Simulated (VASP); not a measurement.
# Ca in VASP: single point with PBE

Aim: the single point of Ca with PBE.

Everything below comes from runs of VASP 6.6.1. Logs are shortened: lines on timing, memory, paths and dates and some standing lists are left out, and cuts for length are marked.

### 1 The cell of the first run

The cell holds a sublattice, 2 atoms: a = 4.944 Å, b = 4.944 Å, c = 4.944 Å, α = 60.00°, β = 60.00°, γ = 60.00°.

### 2 Single point, PBE

Contents of INCAR:

```
SYSTEM = Ca
PREC = Accurate
ENCUT = 400
EDIFF = 1E-6
ISMEAR = 0
SIGMA = 0.1
LREAL = .FALSE.
LASPH = .TRUE.
NELM = 120
ALGO = Normal
ISIF = 2
LWAVE = .FALSE.
LCHARG = .FALSE.
GGA = PE
NBANDS = 17
GGA_COMPAT = .FALSE.
```

Contents of KPOINTS:

```
regular mesh
0
G
  8 8 8
  0 0 0
```

Contents of POSCAR:

```
Ca
1.0
    0.0000000000      3.4960775500      3.4960775500
    3.4960775500      0.0000000000      3.4960775500
    3.4960775500      3.4960775500      0.0000000000
Ca
2
Direct
    0.2500000000      0.2500000000      0.2500000000
    0.7500000000      0.7500000000      0.7500000000
```

Potentials or basis: VASP PAW PBE potentials, release 64 (Ca_sv).

Started as:

```console
$ cat potpaw_PBE.64/Ca_sv/POTCAR > POTCAR
$ mpirun -np 1 vasp_std > vasp.out
```

OUTCAR:

```text
SYSTEM = Ca
   PREC = Accurate
   ENCUT = 400
   EDIFF = 1E-6
   ISMEAR = 0
   LREAL = .FALSE.
   LASPH = .TRUE.
   NELM = 120
   ISIF = 2
   GGA = PE

 ion  position               nearest neighbor table
   1  0.250  0.250  0.250-
   2  0.750  0.750  0.750-

  LATTYP: Found a face centered cubic cell.
 ALAT       =     6.9921551000

  Lattice vectors:

 A1 = (   0.0000000000,   3.4960775500,   3.4960775500)
 A2 = (   3.4960775500,   0.0000000000,   3.4960775500)
 A3 = (   3.4960775500,   3.4960775500,   0.0000000000)

Analysis of symmetry for initial positions (statically):
=====================================================================
 Subroutine PRICEL returns following result:

  LATTYP: Found a simple cubic cell.
 ALAT       =     3.4960775500

  Lattice vectors:

 A1 = (  -3.4960775500,   0.0000000000,   0.0000000000)
 A2 = (   0.0000000000,   0.0000000000,   3.4960775500)
 A3 = (   0.0000000000,   3.4960775500,   0.0000000000)

   2 primitive cells build up your supercell.

 Routine SETGRP: Setting up the symmetry group for a
 face centered cubic supercell.

 Subroutine GETGRP returns: Found 48 space group operations
 (whereof 48 operations were pure point group operations)
 out of a pool of 48 trial point group operations.

The static configuration has the point symmetry O_h .

Analysis of symmetry for dynamics (positions and initial velocities):
=====================================================================
 Subroutine PRICEL returns following result:

  LATTYP: Found a simple cubic cell.
 ALAT       =     3.4960775500

  Lattice vectors:

 A1 = (  -3.4960775500,   0.0000000000,   0.0000000000)
 A2 = (   0.0000000000,   0.0000000000,   3.4960775500)
 A3 = (   0.0000000000,   3.4960775500,   0.0000000000)

   2 primitive cells build up your supercell.

 Routine SETGRP: Setting up the symmetry group for a
 face centered cubic supercell.

 Subroutine GETGRP returns: Found 48 space group operations
 (whereof 48 operations were pure point group operations)
 out of a pool of 48 trial point group operations.

The dynamic configuration has the point symmetry O_h .

 Subroutine INISYM returns: Found 48 space group operations
 (whereof 48 operations are pure point group operations),
 and found     2 'primitive' translations

----------------------------------------------------------------------------------------

                                     Primitive cell

  volume of cell :      42.7310

  direct lattice vectors                    reciprocal lattice vectors
    -3.496077550  0.000000000  0.000000000    -0.286034845  0.000000000  0.000000000
     0.000000000  0.000000000  3.496077550     0.000000000  0.000000000  0.286034845
     0.000000000  3.496077550  0.000000000     0.000000000  0.286034845  0.000000000

  length of vectors
     3.496077550  3.496077550  3.496077550     0.286034845  0.286034845  0.286034845

  position of ions in fractional coordinates (direct lattice)
     0.500000000  0.500000000  0.500000000

  ion indices of the primitive-cell ions
   primitive index   ion index
                 1           1

----------------------------------------------------------------------------------------

 KPOINTS: regular mesh

Automatic generation of k-mesh.
 Grid dimensions read from file:
 generate k-points for:    8    8    8

 Generating k-lattice:

  Cartesian coordinates                     Fractional coordinates (reciprocal lattice)
    -0.017877178  0.017877178  0.017877178     0.125000000  0.000000000  0.000000000
     0.017877178 -0.017877178  0.017877178     0.000000000  0.125000000  0.000000000
     0.017877178  0.017877178 -0.017877178     0.000000000  0.000000000  0.125000000

  Length of vectors
     0.030964180  0.030964180  0.030964180

  Shift w.r.t. Gamma in fractional coordinates (k-lattice)
     0.000000000  0.000000000  0.000000000

 Subroutine IBZKPT returns following result:
 ===========================================

 Found     29 irreducible k-points:

 Following reciprocal coordinates:
            Coordinates               Weight
  0.000000  0.000000  0.000000      1.000000
  0.125000  0.000000  0.000000      8.000000
  0.250000  0.000000  0.000000      8.000000
  0.375000  0.000000  0.000000      8.000000
  0.500000  0.000000  0.000000      4.000000
  0.125000  0.125000  0.000000      6.000000
[... 16 lines left out ...]
  0.500000  0.250000  0.125000     48.000000
 -0.375000  0.250000  0.125000     24.000000
 [... further k-points ...]
   k-points           NKPTS =     29   k-points in BZ     NKDIM =     29   number of bands    NBANDS=     17
   number of dos      NEDOS =    301   number of ions     NIONS =      2
   total plane-waves  NPLWV =  32768
   dimension x,y,z NGX =    32 NGY =   32 NGZ =   32
   dimension x,y,z NGXF=    64 NGYF=   64 NGZF=   64
   ions per type =               2
   NGX,Y,Z   is equivalent  to a cutoff of  10.76, 10.76, 10.76 a.u.
   NGXF,Y,Z  is equivalent  to a cutoff of  21.52, 21.52, 21.52 a.u.
 SYSTEM =  Ca
   PREC   = accura    normal or accurate (medium, high low for compatibility)
   ISTART =      0    job   : 0-new  1-cont  2-samecut
   ICHARG =      2    charge: 1-file 2-atom 10-const
   ISPIN  =      1    spin polarized calculation?
   LNONCOLLINEAR =      F non collinear calculations
   LSORBIT =      F    spin-orbit coupling
   LASPH  =      T    aspherical Exc in radial PAW
   ENCUT  =  400.0 eV  29.40 Ry    5.42 a.u.   8.06  8.06  8.06*2*pi/ulx,y,z
   NELM   =    120;   NELMIN=  2; NELMDL= -5     # of ELM steps
   EDIFF  = 0.1E-05   stopping-criterion for ELM
   LREAL  =      F    real-space projection
   EDIFFG = 0.1E-04   stopping-criterion for IOM
   NSW    =      0    number of steps for IOM
   IBRION =     -1    ionic relax: 0-MD 1-quasi-New 2-CG
   NFREE  =      0    steps in history (QN), initial steepest desc. (CG)
   ISIF   =      2    stress and relaxation
   ISYM   =      2    0-nonsym 1-usesym 2-fastsym
   POTIM  = 0.5000    time-step for ionic-motion
   TEBEG  =    0.0;   TEEND  =   0.0 temperature during run
   PSTRESS=    0.0 pullay stress
   NELECT =      20.0000    total number of electrons
   NUPDOWN=      -1.0000    fix difference up-down
   EMIN   =  10.00;   EMAX   =-10.00  energy-range for DOS
   EFERMI =   0.00;   METHOD = LEGACY
   ISMEAR =     0;   SIGMA  =   0.10  broadening in eV -4-tet -1-fermi 0-gaus
   EFERMI_NEDOS =   21; number of points for ismear=-14 and -15
   IALGO  =     38    algorithm
   IMIX   =      4    mixing-type and parameters
     AMIX     =   0.40;   BMIX     =  1.00
     AMIX_MAG =   1.60;   BMIX_MAG =  1.00
  volume/ion in A,a.u.               =      42.73       288.36
  Fermi-wavevector in a.u.,A,eV,Ry     =   1.008851  1.906452 13.847747  1.017781
  Thomas-Fermi vector in A             =   2.141743
   LORBIT       =      0    0 simple, 1 ext, 2 COOP (PROOUT), +10 PAW based schemes
   GGA     = PE    functional components
   LHFCALC =     F    Hartree Fock is set to
   AEXX    =    0.0000 exact exchange contribution
   IVDW    =     0    specifies the selected vdW correction
   LEPSILON=     F    determine dielectric tensor
   LRPA    =     F    only Hartree local field effects (RPA)
 non-spin polarized calculation
 Gauss-broadening in eV      SIGMA  =   0.10
  energy-cutoff  :      400.00
  volume of cell :       85.46
 maximum number of plane-waves:      1588
   NGX = 17   NGY = 17   NGZ = 17

 number of electron      19.9999993 magnetization

 Free energy of the ion-electron system (eV)
  ---------------------------------------------------
  ext. energy  EPLUGINS =         0.00000000
  ---------------------------------------------------
  free energy    TOTEN  =        -3.07373949 eV

  energy without entropy =       -3.06039762  energy(sigma->0) =       -3.06706856

 E-fermi :   1.8067     XC(G=0):  -7.6738

 val. band max:        1.7842510520   @ k =  -0.2500   0.1250   0.0000
 cond. band min:       1.8320922472   @ k =   0.3750   0.2500   0.1250
 fundamental gap:      0.0478411952
 Fermi energy:         1.8067120456

 k-point     1 :       0.0000    0.0000    0.0000
  band No.  band energies     occupation
      1     -40.3733      2.00000
      2     -40.3172      2.00000
      3     -21.4243      2.00000
      4     -21.4243      2.00000
      5     -21.4243      2.00000
      6     -21.2597      2.00000
[... 9 lines left out ...]
     16       5.9387      0.00000
     17       5.9387      0.00000

 k-point     2 :       0.1250    0.0000    0.0000
  band No.  band energies     occupation
      1     -40.3712      2.00000
      2     -40.3194      2.00000
      3     -21.4195      2.00000
      4     -21.4184      2.00000
      5     -21.4184      2.00000
      6     -21.2676      2.00000
[... 9 lines left out ...]
     16       5.8317      0.00000
     17       5.8607      0.00000

 k-point     3 :       0.2500    0.0000    0.0000
  band No.  band energies     occupation
      1     -40.3650      2.00000
      2     -40.3254      2.00000
      3     -21.4051      2.00000
      4     -21.4015      2.00000
      5     -21.4015      2.00000
      6     -21.2893      2.00000
[... 9 lines left out ...]
     16       5.3083      0.00000
     17       5.3394      0.00000

 k-point     4 :       0.3750    0.0000    0.0000
  band No.  band energies     occupation
      1     -40.3558      2.00000
      2     -40.3343      2.00000
      3     -21.3821      2.00000
      4     -21.3757      2.00000
      5     -21.3757      2.00000
      6     -21.3196      2.00000
[... 9 lines left out ...]
     16       4.7274      0.00000
     17       4.7296      0.00000

 k-point     5 :       0.5000    0.0000    0.0000
  band No.  band energies     occupation
      1     -40.3450      2.00000
      2     -40.3450      2.00000
      3     -21.3524      2.00000
      4     -21.3524      2.00000
      5     -21.3445      2.00000
      6     -21.3445      2.00000
[... 9 lines left out ...]
     16       4.5496      0.00000
     17       4.6332      0.00000

 k-point     6 :       0.1250    0.1250    0.0000
  band No.  band energies     occupation
      1     -40.3705      2.00000
      2     -40.3200      2.00000
      3     -21.4282      2.00000
      4     -21.4282      2.00000
      5     -21.3953      2.00000
      6     -21.2924      2.00000
[... 9 lines left out ...]
     16       5.7025      0.00000
     17       5.7031      0.00000

 k-point     7 :       0.2500    0.1250    0.0000
  band No.  band energies     occupation
      1     -40.3660      2.00000
      2     -40.3243      2.00000
      3     -21.4262      2.00000
      4     -21.4254      2.00000
      5     -21.3648      2.00000
      6     -21.3267      2.00000
[... 9 lines left out ...]
     16       5.3668      0.00000
     17       5.4114      0.00000

 k-point     8 :       0.3750    0.1250    0.0000
  band No.  band energies     occupation
      1     -40.3583      2.00000
      2     -40.3319      2.00000
      3     -21.4130      2.00000
      4     -21.4104      2.00000
      5     -21.3636      2.00000
      6     -21.3310      2.00000
[... 9 lines left out ...]
     16       4.9376      0.00000
     17       4.9704      0.00000
[... 203 lines left out ...]
      1     -40.3535      2.00000
      2     -40.3363      2.00000
      3     -21.4685      2.00000
      4     -21.4431      2.00000
      5     -21.4424      2.00000
      6     -21.2494      2.00000
[... 9 lines left out ...]
     16       4.6275      0.00000
     17       4.8017      0.00000

 k-point    20 :      -0.3750    0.3750    0.0000
  band No.  band energies     occupation
      1     -40.3488      2.00000
      2     -40.3410      2.00000
      3     -21.4706      2.00000
      4     -21.4257      2.00000
      5     -21.4229      2.00000
      6     -21.2705      2.00000
[... 9 lines left out ...]
     16       4.2806      0.00000
     17       5.0129      0.00000

 k-point    21 :       0.5000    0.5000    0.0000
  band No.  band energies     occupation
      1     -40.3543      2.00000
      2     -40.3355      2.00000
      3     -21.4788      2.00000
      4     -21.4505      2.00000
      5     -21.4505      2.00000
      6     -21.2408      2.00000
[... 9 lines left out ...]
     16       4.7015      0.00000
     17       4.7020      0.00000

 k-point    22 :       0.3750    0.2500    0.1250
  band No.  band energies     occupation
      1     -40.3610      2.00000
      2     -40.3291      2.00000
      3     -21.4414      2.00000
      4     -21.4079      2.00000
      5     -21.3670      2.00000
      6     -21.3278      2.00000
[... 9 lines left out ...]
     16       4.9145      0.00000
     17       5.2911      0.00000

 k-point    23 :       0.5000    0.2500    0.1250
  band No.  band energies     occupation
      1     -40.3536      2.00000
      2     -40.3364      2.00000
      3     -21.4432      2.00000
      4     -21.4034      2.00000
      5     -21.3804      2.00000
      6     -21.3124      2.00000
[... 9 lines left out ...]
     16       4.5154      0.00000
     17       4.9579      0.00000

 k-point    24 :      -0.3750    0.2500    0.1250
  band No.  band energies     occupation
      1     -40.3450      2.00000
      2     -40.3450      2.00000
      3     -21.4301      2.00000
      4     -21.4301      2.00000
      5     -21.3469      2.00000
      6     -21.3469      2.00000
[... 9 lines left out ...]
     16       4.2004      0.00000
     17       5.0307      0.00000

 [... further k-points ...]
[... 5 lines left out ...]
  --------------------------------------------------------------------------------------
  -------------------------------------------------------------------------------------
  Total        0.1487974      0.1487974      0.1487974     -0.0000000     -0.0000000     -0.0000000
  in kB        2.7895414      2.7895414      2.7895414     -0.0000000     -0.0000000     -0.0000000
  external PRESSURE =       2.7895414 kB  Pullay stress =       0.0000000 kB

 VOLUME and BASIS-vectors are now :
 -----------------------------------------------------------------------------
  energy-cutoff  :      400.00
  volume of cell :       85.46
      direct lattice vectors                 reciprocal lattice vectors
     0.000000000  3.496077550  3.496077550    -0.143017422  0.143017422  0.143017422
     3.496077550  0.000000000  3.496077550     0.143017422 -0.143017422  0.143017422
     3.496077550  3.496077550  0.000000000     0.143017422  0.143017422 -0.143017422

 POSITION                                       TOTAL-FORCE (eV/Angst)
 -----------------------------------------------------------------------------------
      1.74804      1.74804      1.74804        -0.000000     -0.000000      0.000000
      5.24412      5.24412      5.24412         0.000000      0.000000     -0.000000
 -----------------------------------------------------------------------------------
    total drift:                               -0.000000     -0.000000      0.000000

  FREE ENERGIE OF THE ION-ELECTRON SYSTEM (eV)
  ---------------------------------------------------
  free  energy   TOTEN  =        -3.0737394944 eV

  energy  without entropy=       -3.0603976232  energy(sigma->0) =       -3.06706856
```

It took 13 s on 1 thread of Intel Xeon Platinum 8559C (Emerald Rapids), shared host; peak memory 0.18 GiB.

What came out:

| Item | Value |
| --- | --- |
| Free energy | -3.0737 eV |
| Pressure | 0.3 GPa |
| Band gap on the k mesh | zero (band 10 reaches 2.50 eV, above the bottom of band 11 at 1.39 eV) |

Levels at points of the mesh, in eV from the Fermi level:
| k point | band 7 | band 8 | band 9 | band 10 | band 11 | band 12 | band 13 | band 14 |
| --- | --- | --- | --- | --- | --- | --- | --- | --- |
| (0.00, 0.00, 0.00) | -23.07 | -23.07 | -3.85 | 0.69 | 0.69 | 0.69 | 0.84 | 0.84 |
| (0.50, 0.00, 0.00) | -23.15 | -23.15 | -1.48 | -1.48 | 1.55 | 1.55 | 1.55 | 1.55 |
| (0.50, 0.50, 0.00) | -23.05 | -23.03 | -1.17 | -0.48 | -0.37 | 0.94 | 1.35 | 2.40 |
